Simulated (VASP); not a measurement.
Input of a VASP 6.6.1 run:

Contents of INCAR:

```
ALGO     = Normal         # electronic algorithm
EDIFF    = 1E-7           # SCF threshold, eV
ENCUT    = 520            # plane-wave cutoff, eV
GGA      = PE             # functional
ISIF     = 2              # what is computed and relaxed
ISMEAR   = 0              # smearing method
LASPH    = T              # aspherical terms in the spheres
LCHARG   = F              # write CHGCAR
LREAL    = F              # projectors in reciprocal space
LWAVE    = F              # write WAVECAR
NBANDS   = 24             # bands
NELM     = 60             # most SCF steps
PREC     = Accurate       # precision mode
SIGMA    = 0.2            # smearing width, eV
```

KPOINTS

```
k-points
0
Gamma
  6 6 6
```

POSCAR

```
MnB6
1.0
    0.0006206219      0.0172234462      3.6022149627
    2.4434527390     -2.9548413594     -0.0147728389
    2.4433633911      2.9551005140      0.0129219311
Mn B
1 6
Direct
   -0.0000003956     -0.0000026756     -0.0000014014
    0.2469121258      0.5376473056      0.0779856046
    0.7531250352      0.0779856913      0.5376490772
    0.7530888468      0.4623501225     -0.0779875214
    0.2468742852     -0.0779868719      0.4623524567
    0.4999731484      0.7860127303      0.7860135198
    0.5000269544      0.2139936978      0.2139882646
```

Potentials or basis: VASP PAW PBE potentials, release 64 (Mn_pv, B).

The run is started by

```bash
$ cat potpaw_PBE.64/Mn_pv/POTCAR potpaw_PBE.64/B/POTCAR > POTCAR
$ mpirun -np 1 vasp_std > vasp.out
```

**Question.** Predict the pressure.

**Answer.** 0.0 GPa.

**Question.** Predict the band gap on the k mesh.

**Answer.** Zero (an odd number of electrons rules out a gap without spin polarisation).

**Question.** Estimate the largest force.

**Answer.** 0.004 eV/Å.

Stress tensor (GPa, compression positive):
```
-0.05 -0.01  0.04
-0.01  0.12  0.06
 0.04  0.06 -0.01
```

Caveat: the run has no spin polarisation. Spin polarisation is off, so any magnetic state and its effect on volume and gap are missing.

Run time: the PBE single point behind this (7 atoms in its input) took 4 min (wall time) on one MPI rank of Intel Xeon 8259CL. The host was shared with other jobs, which can slow a run.
